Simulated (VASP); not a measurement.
# Hg2Br2 in VASP: single point with PBE

Aim: the single point of Hg2Br2 with PBE.

Program: VASP 6.6.1. These are calculated values, not measurements. Logs are shortened: lines on timing, memory, paths and dates and some standing lists are left out, and cuts for length are marked.

## 1. The cell of the first run

The cell holds a molecule in a box, 4 atoms: a = 13.890 Å, b = 9.000 Å, c = 13.470 Å, α = 90.00°, β = 90.00°, γ = 90.00°.

## 2. Single point, PBE, non-collinear spin, zero start, spin-orbit coupling

Input file INCAR:

```
SYSTEM = HgBr
ALGO     = Normal         ! electronic algorithm
EDIFF    = 1E-6           ! SCF threshold, eV
ENCUT    = 410            ! plane-wave cutoff, eV
GGA      = PE             ! functional
GGA_COMPAT= .FALSE.      
ISIF     = 2              ! what is computed and relaxed
ISMEAR   = 0              ! smearing method
LASPH    = .TRUE.         ! aspherical terms in the spheres
LCHARG   = .TRUE.         ! write CHGCAR
LORBIT   = 11             ! projections on sites
LORBMOM  = .TRUE.       
LREAL    = .FALSE.        ! projectors in reciprocal space
LSORBIT  = .TRUE.         ! spin-orbit coupling
LVHAR    = .TRUE.       
LWAVE    = .FALSE.        ! write WAVECAR
MAGMOM   = 0 0 0 0 0 0 0 0 0 0 0 0 ! initial moments
NBANDS   = 68             ! bands
NELM     = 200            ! most SCF steps
NELMDL   = -8           
PREC     = Accurate       ! precision mode
SIGMA    = 0.01           ! smearing width, eV
```

Input file KPOINTS:

```
k-points
0
G
  1 1 1
  0 0 0
```

Input file POSCAR:

```
HgBr
1.0
   13.8900000000      0.0000000000      0.0000000000
    0.0000000000      9.0000000000      0.0000000000
    0.0000000000      0.0000000000     13.4700000000
Hg Br
2 2
Direct
    0.4998862500      0.5000000000      0.6651618400
    0.4998862500      0.5000000000      0.3340757200
    0.6757991400      0.5000000000      0.6660504800
    0.3239740800      0.5000000000      0.6660504800
```

Potentials or basis: VASP PAW PBE potentials, release 64 (Hg_sv_GW, Br).

Started as:

```bash
cat potpaw_PBE.64/Hg_sv_GW/POTCAR potpaw_PBE.64/Br/POTCAR > POTCAR
mpirun -np 1 vasp_ncl > vasp.out
```

OUTCAR:

```text
SYSTEM = HgBr
   EDIFF = 1E-6
   ENCUT = 410
   GGA = PE
   ISIF = 2
   ISMEAR = 0
   LASPH = .TRUE.
   LORBIT = 11
   LREAL = .FALSE.
   LSORBIT = .TRUE.
   NELM = 200
   NELMDL = -8
   PREC = Accurate

 ion  position               nearest neighbor table
   1  0.500  0.500  0.665-   4 2.44   3 2.44
   2  0.500  0.500  0.334-
   3  0.676  0.500  0.666-   1 2.44
   4  0.324  0.500  0.666-   1 2.44

  LATTYP: Found a simple orthorhombic cell.
 ALAT       =     9.0000000000
 B/A-ratio  =     1.4966666667
 C/A-ratio  =     1.5433333333

  Lattice vectors:

 A1 = (   0.0000000000,   9.0000000000,   0.0000000000)
 A2 = (   0.0000000000,   0.0000000000,  13.4700000000)
 A3 = (  13.8900000000,   0.0000000000,   0.0000000000)

Analysis of symmetry for initial positions (statically):
=====================================================================
 Subroutine PRICEL returns:
 Original cell was already a primitive cell.

 Routine SETGRP: Setting up the symmetry group for a
 simple orthorhombic supercell.

 Subroutine GETGRP returns: Found  4 space group operations
 (whereof  2 operations were pure point group operations)
 out of a pool of  8 trial point group operations.

The static configuration has the point symmetry C_1h.
 The point group associated with its full space group is C_2v.

Analysis of symmetry for dynamics (positions and initial velocities):
=====================================================================
 Subroutine PRICEL returns:
 Original cell was already a primitive cell.

 Routine SETGRP: Setting up the symmetry group for a
 simple orthorhombic supercell.

 Subroutine GETGRP returns: Found  4 space group operations
 (whereof  2 operations were pure point group operations)
 out of a pool of  8 trial point group operations.

The dynamic configuration has the point symmetry C_1h.
 The point group associated with its full space group is C_2v.

Analysis of structural, dynamic, and magnetic symmetry:
=====================================================================
 Subroutine PRICEL returns:
 Original cell was already a primitive cell.

 Routine SETGRP: Setting up the symmetry group for a
 simple orthorhombic supercell.

 Subroutine GETGRP returns: Found  4 space group operations
 (whereof  2 operations were pure point group operations)
[... 243 lines left out ...]
  ---------------------------------------------------
  free  energy   TOTEN  =       -11.9561798636 eV

  energy  without entropy=      -11.9561798636  energy(sigma->0) =      -11.95617986

 orbital moment (x)

 # of ion     p       d       f       tot
 ------------------------------------------------
  1         0.000   0.000   0.000   0.000
  2         0.000   0.000   0.000   0.000
  3         0.000  -0.000   0.000  -0.000
  4         0.000   0.000   0.000   0.000
 ------------------------------------------------
            0.000   0.000   0.000   0.000

 orbital moment (y)

 # of ion     p       d       f       tot
 ------------------------------------------------
  1         0.000   0.000   0.000   0.000
  2         0.000   0.000   0.000   0.000
  3         0.000   0.000   0.000   0.000
  4        -0.000  -0.000   0.000  -0.000
 ------------------------------------------------
            0.000   0.000   0.000   0.000

 orbital moment (z)

 # of ion     p       d       f       tot
 ------------------------------------------------
  1        -0.000   0.000   0.000  -0.000
  2        -0.000   0.000   0.000  -0.000
  3         0.000  -0.000   0.000  -0.000
  4         0.000   0.000   0.000   0.000
 ------------------------------------------------
           -0.000  -0.000   0.000  -0.000

 Spin-Orbit-Coupling matrix elements

 Ion:    1  E_soc:     -7.2938349
 l=   1
     0.0000000    -1.1037011    -1.1166098
    -1.1037011     0.0000000    -1.1164508
    -1.1166098    -1.1164508     0.0000000
 l=   2
     0.0000000    -0.0201208     0.0000000    -0.0198619    -0.0848340
    -0.0201208     0.0000000    -0.0602907    -0.0201199    -0.0200944
     0.0000000    -0.0602907     0.0000000    -0.0625374     0.0000000
    -0.0198619    -0.0201199    -0.0625374     0.0000000    -0.0222945
    -0.0848340    -0.0200944     0.0000000    -0.0222945     0.0000000
 l=   3
     0.0000000    -0.0000001     0.0000000     0.0000000     0.0000000     0.0000005    -0.0000012
    -0.0000001     0.0000000    -0.0000000     0.0000000    -0.0000000    -0.0000001    -0.0000000
     0.0000000    -0.0000000     0.0000000     0.0000002    -0.0000001    -0.0000002     0.0000000
     0.0000000     0.0000000     0.0000002     0.0000000    -0.0000005     0.0000000     0.0000000
[... 49 lines left out ...]
 l=   2
     0.0000000    -0.0000009     0.0000000     0.0000033    -0.0000054
    -0.0000009     0.0000000     0.0000005    -0.0000009     0.0000002
     0.0000000     0.0000005     0.0000000    -0.0000036     0.0000000
     0.0000033    -0.0000009    -0.0000036     0.0000000    -0.0000018
    -0.0000054     0.0000002     0.0000000    -0.0000018     0.0000000
 l=   3
     0.0000000     0.0000000     0.0000000     0.0000000     0.0000000     0.0000000     0.0000000
     0.0000000     0.0000000     0.0000000     0.0000000     0.0000000     0.0000000     0.0000000
     0.0000000     0.0000000     0.0000000     0.0000000     0.0000000     0.0000000     0.0000000
     0.0000000     0.0000000     0.0000000     0.0000000     0.0000000     0.0000000     0.0000000
     0.0000000     0.0000000     0.0000000     0.0000000     0.0000000     0.0000000     0.0000000
     0.0000000     0.0000000     0.0000000     0.0000000     0.0000000     0.0000000     0.0000000
     0.0000000     0.0000000     0.0000000     0.0000000     0.0000000     0.0000000     0.0000000

 total charge

# of ion       s       p       d       f       tot
--------------------------------------------------
    1        2.557   6.357   8.909   0.017  17.840
    2        2.786   6.040   8.931   0.000  17.756
    3        1.616   3.181   0.017   0.000   4.814
    4        1.616   3.181   0.017   0.000   4.814
--------------------------------------------------
tot          8.575  18.759  17.875   0.017  45.225

 magnetization (x)

# of ion       s       p       d       f       tot
--------------------------------------------------
    1        0.000   0.000   0.000   0.000   0.000
    2        0.000   0.000   0.000   0.000   0.000
    3        0.000   0.000   0.000   0.000   0.000
    4        0.000   0.000   0.000   0.000   0.000
--------------------------------------------------
tot          0.000   0.000   0.000   0.000   0.000

 magnetization (y)

# of ion       s       p       d       f       tot
--------------------------------------------------
    1        0.000   0.000   0.000   0.000   0.000
    2        0.000   0.000   0.000   0.000   0.000
    3        0.000  -0.000   0.000   0.000  -0.000
    4       -0.000   0.000  -0.000   0.000   0.000
--------------------------------------------------
tot          0.000   0.000   0.000   0.000   0.000

 magnetization (z)

# of ion       s       p       d       f       tot
--------------------------------------------------
    1        0.000   0.000   0.000   0.000   0.000
    2        0.000   0.000   0.000   0.000   0.000
    3        0.000   0.000   0.000   0.000   0.000
    4        0.000   0.000   0.000   0.000   0.000
--------------------------------------------------
tot          0.000   0.000   0.000   0.000   0.000
```

OSZICAR:

```text
N       E                     dE             d eps       ncg     rms          rms(c)
[... 21 lines left out ...]
DAV:  22    -0.119561402203E+02   -0.30196E-04   -0.19581E-06   120   0.588E-03    0.271E-03
DAV:  23    -0.119561558189E+02   -0.15599E-04   -0.44176E-07   112   0.356E-03    0.148E-03
DAV:  24    -0.119561739795E+02   -0.18161E-04   -0.14656E-06   112   0.431E-03    0.679E-04
DAV:  25    -0.119561769410E+02   -0.29615E-05   -0.24445E-07   128   0.259E-03    0.600E-04
DAV:  26    -0.119561782513E+02   -0.13103E-05   -0.66496E-08   108   0.230E-03    0.379E-04
DAV:  27    -0.119561792577E+02   -0.10064E-05   -0.49486E-08   100   0.149E-03    0.236E-04
DAV:  28    -0.119561798636E+02   -0.60591E-06   -0.22443E-08   100   0.138E-03
   1 F= -.11956180E+02 E0= -.11956180E+02  d E =0.000000E+00  mag=     0.0000     0.0000     0.0000
```

It took 11 min on 1 thread of Intel Xeon 6975P-C (Granite Rapids), shared host; peak memory 2.7 GiB.

Results:

| Quantity | Value |
| --- | --- |
| Free energy | -11.9562 eV |
| Largest force | 0.360 eV/Å |
| Net moment | 0.00 μB per cell |
| Valence electrons inside the program's atomic spheres | Hg 17.84, 17.76; Br 4.81 |

Forces in eV/Å, atoms in the order of the input:
```
Hg   0.000  0.000 -0.013
Hg   0.000  0.000  0.025
Br  -0.360  0.000 -0.006
Br   0.360  0.000 -0.006
```

Moments on the atoms (μB; x, y, z):
```
Hg  0.00 0.00 0.00
Hg  0.00 0.00 0.00
Br  0.00 0.00 0.00
Br  0.00 0.00 0.00
```
